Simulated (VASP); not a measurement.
# PtSe2 (P-3m1) in VASP: single point with LDA

Aim: the single point of PtSe2 with LDA.

Everything below comes from runs of VASP 6.6.1. Logs are shortened: lines on timing, memory, paths and dates and some standing lists are left out, and cuts for length are marked.

### 1 The cell of the first run

It takes space group P-3m1 (No. 164, trigonal). Conventional cell: a = 3.724 Å, b = 3.724 Å, c = 5.062 Å, α = 90.00°, β = 90.00°, γ = 120.00°. Within 3.3 Å of Pt (site symmetry -3m) lie 6 Se at 2.50 Å. Within 3.4 Å of Se (site symmetry 3m) lie 3 Pt at 2.50 Å and 6 Se at 3.30 to 3.34 Å.

### 2 Single point, LDA

INCAR reads:

```
  PREC = Accurate
  ENCUT = 500
  EDIFF = 1E-6
  ISMEAR = 0
  SIGMA = 0.01
  LREAL = False
  LASPH = True
  NELM = 120
  ALGO = Normal
  ISIF = 2
  LWAVE = False
  LCHARG = True
  GGA = CA
  LELF = True
  LVHAR = True
  NBANDS = 18
  GGA_COMPAT = False
```

KPOINTS reads:

```
regular mesh
0
Gamma
  12 12 8
```

POSCAR reads:

```
PtSe2
1.0
    3.7240000000      0.0000000000      0.0000000000
   -1.8620000000      3.2250786037      0.0000000000
    0.0000000000      0.0000000000      5.0620000000
Pt Se
1 2
Direct
    0.0000000000      0.0000000000      0.0000000000
    0.3333333333      0.6666666667      0.2526090521
    0.6666666667      0.3333333333      0.7473909479
```

Potentials or basis: VASP PAW LDA potentials, release 64 (Pt, Se).

The run is started by

```
> cat potpaw_LDA.64/Pt/POTCAR potpaw_LDA.64/Se/POTCAR > POTCAR
> mpirun -np 1 vasp_std > vasp.out
```

OUTCAR:

```text
PREC = Accurate
   ENCUT = 500
   EDIFF = 1E-6
   ISMEAR = 0
   LREAL = False
   LASPH = True
   NELM = 120
   ISIF = 2
   GGA = CA

 ion  position               nearest neighbor table
   1  0.000  0.000  0.000-   2 2.50   3 2.50   3 2.50   2 2.50   3 2.50   2 2.50
   2  0.333  0.667  0.253-   1 2.50   1 2.50   1 2.50
   3  0.667  0.333  0.747-   1 2.50   1 2.50   1 2.50

  LATTYP: Found a hexagonal cell.
 ALAT       =     3.7240000000
 C/A-ratio  =     1.3592910849

  Lattice vectors:

 A1 = (   3.7240000000,   0.0000000000,   0.0000000000)
 A2 = (  -1.8620000000,   3.2250786037,   0.0000000000)
 A3 = (   0.0000000000,   0.0000000000,   5.0620000000)

Analysis of symmetry for initial positions (statically):
=====================================================================
 Subroutine PRICEL returns:
 Original cell was already a primitive cell.

 Routine SETGRP: Setting up the symmetry group for a
 hexagonal supercell.

 Subroutine GETGRP returns: Found 12 space group operations
 (whereof 12 operations were pure point group operations)
 out of a pool of 24 trial point group operations.

The static configuration has the point symmetry D_3d.

Analysis of symmetry for dynamics (positions and initial velocities):
=====================================================================
 Subroutine PRICEL returns:
 Original cell was already a primitive cell.

 Routine SETGRP: Setting up the symmetry group for a
 hexagonal supercell.

 Subroutine GETGRP returns: Found 12 space group operations
 (whereof 12 operations were pure point group operations)
 out of a pool of 24 trial point group operations.

The dynamic configuration has the point symmetry D_3d.

 Subroutine INISYM returns: Found 12 space group operations
 (whereof 12 operations are pure point group operations),
 and found     1 'primitive' translations

----------------------------------------------------------------------------------------

                                     Primitive cell

  volume of cell :      60.7956

  direct lattice vectors                    reciprocal lattice vectors
     3.724000000  0.000000000  0.000000000     0.268528464  0.155034981  0.000000000
    -1.862000000  3.225078604  0.000000000     0.000000000  0.310069962  0.000000000
     0.000000000  0.000000000  5.062000000     0.000000000  0.000000000  0.197550375

  length of vectors
     3.724000000  3.724000000  5.062000000     0.310069962  0.310069962  0.197550375

  position of ions in fractional coordinates (direct lattice)
     0.000000000  0.000000000  0.000000000
     0.333333333  0.666666667  0.252609052
     0.666666667  0.333333333  0.747390948

  ion indices of the primitive-cell ions
   primitive index   ion index
                 1           1
                 2           2
                 3           3

----------------------------------------------------------------------------------------

 KPOINTS: regular mesh

Automatic generation of k-mesh.
 Grid dimensions read from file:
 generate k-points for:   12   12    8

 Generating k-lattice:

  Cartesian coordinates                     Fractional coordinates (reciprocal lattice)
     0.022377372  0.012919582  0.000000000     0.083333333  0.000000000  0.000000000
     0.000000000  0.025839163  0.000000000     0.000000000  0.083333333  0.000000000
     0.000000000  0.000000000  0.024693797     0.000000000  0.000000000  0.125000000

  Length of vectors
     0.025839163  0.025839163  0.024693797

  Shift w.r.t. Gamma in fractional coordinates (k-lattice)
     0.000000000  0.000000000  0.000000000

 Subroutine IBZKPT returns following result:
 ===========================================

 Found    131 irreducible k-points:

 Following reciprocal coordinates:
            Coordinates               Weight
  0.000000  0.000000  0.000000      1.000000
  0.083333  0.000000  0.000000      6.000000
  0.166667  0.000000  0.000000      6.000000
  0.250000 -0.000000  0.000000      6.000000
  0.333333 -0.000000  0.000000      6.000000
  0.416667 -0.000000  0.000000      6.000000
[... 16 lines left out ...]
  0.166667  0.000000  0.125000      6.000000
  0.000000  0.166667  0.125000      6.000000
 [... further k-points ...]
   k-points           NKPTS =    131   k-points in BZ     NKDIM =    131   number of bands    NBANDS=     18
   number of dos      NEDOS =    301   number of ions     NIONS =      3
   total plane-waves  NPLWV =  31360
   dimension x,y,z NGX =    28 NGY =   28 NGZ =   40
   dimension x,y,z NGXF=    56 NGYF=   56 NGZF=   80
   ions per type =               1   2
   NGX,Y,Z   is equivalent  to a cutoff of  12.50, 12.50, 13.14 a.u.
   NGXF,Y,Z  is equivalent  to a cutoff of  25.00, 25.00, 26.27 a.u.
 SYSTEM =  unknown system
   PREC   = accura    normal or accurate (medium, high low for compatibility)
   ISTART =      0    job   : 0-new  1-cont  2-samecut
   ICHARG =      2    charge: 1-file 2-atom 10-const
   ISPIN  =      1    spin polarized calculation?
   LNONCOLLINEAR =      F non collinear calculations
   LSORBIT =      F    spin-orbit coupling
   LASPH  =      T    aspherical Exc in radial PAW
   ENCUT  =  500.0 eV  36.75 Ry    6.06 a.u.   6.79  6.79  9.23*2*pi/ulx,y,z
   NELM   =    120;   NELMIN=  2; NELMDL= -5     # of ELM steps
   EDIFF  = 0.1E-05   stopping-criterion for ELM
   LREAL  =      F    real-space projection
   EDIFFG = 0.1E-04   stopping-criterion for IOM
   NSW    =      0    number of steps for IOM
   IBRION =     -1    ionic relax: 0-MD 1-quasi-New 2-CG
   NFREE  =      0    steps in history (QN), initial steepest desc. (CG)
   ISIF   =      2    stress and relaxation
   ISYM   =      2    0-nonsym 1-usesym 2-fastsym
   POTIM  = 0.5000    time-step for ionic-motion
   TEBEG  =    0.0;   TEEND  =   0.0 temperature during run
   PSTRESS=    0.0 pullay stress
   NELECT =      22.0000    total number of electrons
   NUPDOWN=      -1.0000    fix difference up-down
   EMIN   =  10.00;   EMAX   =-10.00  energy-range for DOS
   EFERMI =   0.00;   METHOD = LEGACY
   ISMEAR =     0;   SIGMA  =   0.01  broadening in eV -4-tet -1-fermi 0-gaus
   EFERMI_NEDOS =   21; number of points for ismear=-14 and -15
   IALGO  =     38    algorithm
   IMIX   =      4    mixing-type and parameters
     AMIX     =   0.40;   BMIX     =  1.00
     AMIX_MAG =   1.60;   BMIX_MAG =  1.00
  volume/ion in A,a.u.               =      20.27       136.76
  Fermi-wavevector in a.u.,A,eV,Ry     =   1.166608  2.204570 18.517184  1.360975
  Thomas-Fermi vector in A             =   2.303119
   LORBIT       =      0    0 simple, 1 ext, 2 COOP (PROOUT), +10 PAW based schemes
   GGA     = CA    functional components
   LHFCALC =     F    Hartree Fock is set to
   AEXX    =    0.0000 exact exchange contribution
   IVDW    =     0    specifies the selected vdW correction
   LEPSILON=     F    determine dielectric tensor
   LRPA    =     F    only Hartree local field effects (RPA)
 non-spin polarized calculation
 Gauss-broadening in eV      SIGMA  =   0.01
  energy-cutoff  :      500.00
  volume of cell :       60.80
 maximum number of plane-waves:      1560
   NGX = 13   NGY = 13   NGZ = 19

 number of electron      21.9999999 magnetization

 Free energy of the ion-electron system (eV)
  ---------------------------------------------------
  ext. energy  EPLUGINS =         0.00000000
  ---------------------------------------------------
  free energy    TOTEN  =       -17.06133480 eV

  energy without entropy =      -17.06130130  energy(sigma->0) =      -17.06131805

 E-fermi :   6.4959     XC(G=0): -10.9086

 val. band max:        6.4908237970   @ k =   0.0000   0.3333   0.2500
 cond. band min:       6.5064646571   @ k =   0.0000   0.1667   0.2500
 fundamental gap:      0.0156408601
 Fermi energy:         6.4958546993

 k-point     1 :       0.0000    0.0000    0.0000
  band No.  band energies     occupation
      1      -9.1841      2.00000
      2      -6.3874      2.00000
      3      -0.7032      2.00000
      4       0.0729      2.00000
      5       0.0729      2.00000
      6       2.5204      2.00000
[... 10 lines left out ...]
     17      13.7644      0.00000
     18      18.2719      0.00000

 k-point     2 :       0.0833    0.0000    0.0000
  band No.  band energies     occupation
      1      -9.1062      2.00000
      2      -6.4214      2.00000
      3      -0.6090      2.00000
      4       0.1225      2.00000
      5       0.1281      2.00000
      6       2.4147      2.00000
[... 10 lines left out ...]
     17      14.0237      0.00000
     18      16.9803      0.00000

 k-point     3 :       0.1667    0.0000    0.0000
  band No.  band energies     occupation
      1      -8.8803      2.00000
      2      -6.5163      2.00000
      3      -0.3410      2.00000
      4       0.2592      2.00000
      5       0.2932      2.00000
      6       2.0137      2.00000
[... 10 lines left out ...]
     17      14.6419      0.00000
     18      15.4829      0.00000

 k-point     4 :       0.2500   -0.0000    0.0000
  band No.  band energies     occupation
      1      -8.5315      2.00000
      2      -6.6550      2.00000
      3       0.0229      2.00000
      4       0.4427      2.00000
      5       0.5634      2.00000
      6       1.2875      2.00000
[... 375 lines left out ...]
      4       0.1155      2.00000
      5       0.1912      2.00000
      6       2.3886      2.00000
[... 10 lines left out ...]
     17      14.2254      0.00000
     18      16.2021      0.00000

 k-point    23 :       0.1667    0.0000    0.1250
  band No.  band energies     occupation
      1      -8.8195      2.00000
      2      -6.6437      2.00000
      3      -0.2387      2.00000
      4       0.2936      2.00000
      5       0.3436      2.00000
      6       2.0721      2.00000
[... 10 lines left out ...]
     17      14.1620      0.00000
     18      15.0901      0.00000

 k-point    24 :       0.0000    0.1667    0.1250
  band No.  band energies     occupation
      1      -8.8270      2.00000
      2      -6.6203      2.00000
      3      -0.3729      2.00000
      4       0.2340      2.00000
      5       0.4852      2.00000
      6       1.9123      2.00000
[... 10 lines left out ...]
     17      14.9593      0.00000
     18      15.1120      0.00000

 [... further k-points ...]
[... 5 lines left out ...]
  --------------------------------------------------------------------------------------
  -------------------------------------------------------------------------------------
  Total       -0.1518528     -0.1518528     -0.7340177      0.0000000      0.0000000      0.0000000
  in kB       -4.0018536     -4.0018536    -19.3439425      0.0000000      0.0000000      0.0000000
  external PRESSURE =      -9.1158832 kB  Pullay stress =       0.0000000 kB

 VOLUME and BASIS-vectors are now :
 -----------------------------------------------------------------------------
  energy-cutoff  :      500.00
  volume of cell :       60.80
      direct lattice vectors                 reciprocal lattice vectors
     3.724000000  0.000000000  0.000000000     0.268528464  0.155034981  0.000000000
    -1.862000000  3.225078604  0.000000000     0.000000000  0.310069962  0.000000000
     0.000000000  0.000000000  5.062000000     0.000000000  0.000000000  0.197550375

 POSITION                                       TOTAL-FORCE (eV/Angst)
 -----------------------------------------------------------------------------------
      0.00000      0.00000      0.00000        -0.000000     -0.000000      0.000000
     -0.00000      2.15005      1.27871         0.000000     -0.000000      0.054384
      1.86200      1.07503      3.78329         0.000000      0.000000     -0.054384
 -----------------------------------------------------------------------------------
    total drift:                                0.000000     -0.000000     -0.000000

  FREE ENERGIE OF THE ION-ELECTRON SYSTEM (eV)
  ---------------------------------------------------
  free  energy   TOTEN  =       -17.0613347976 eV

  energy  without entropy=      -17.0613013005  energy(sigma->0) =      -17.06131805
```

Run time: 2 min. Hardware: 1 thread of Intel Xeon 8481C, shared host; peak memory 0.26 GiB.

What came out:

```yaml
Free_energy: -17.0613 eV
Pressure: -0.9 GPa
Largest_force: 0.054 eV/Å
Band_gap_on_the_k_mesh: zero (bands 11 and 12 overlap by 0.50 eV)
```

Forces in eV/Å, atoms in the order of the input:
```
Pt   0.000  0.000  0.000
Se   0.000  0.000  0.054
Se   0.000  0.000 -0.054
```

Stress tensor (GPa, compression positive):
```
-0.40  0.00  0.00
 0.00 -0.40  0.00
 0.00  0.00 -1.93
```

Caveat: spin-orbit coupling is left out, which moves the levels of the heavy elements.
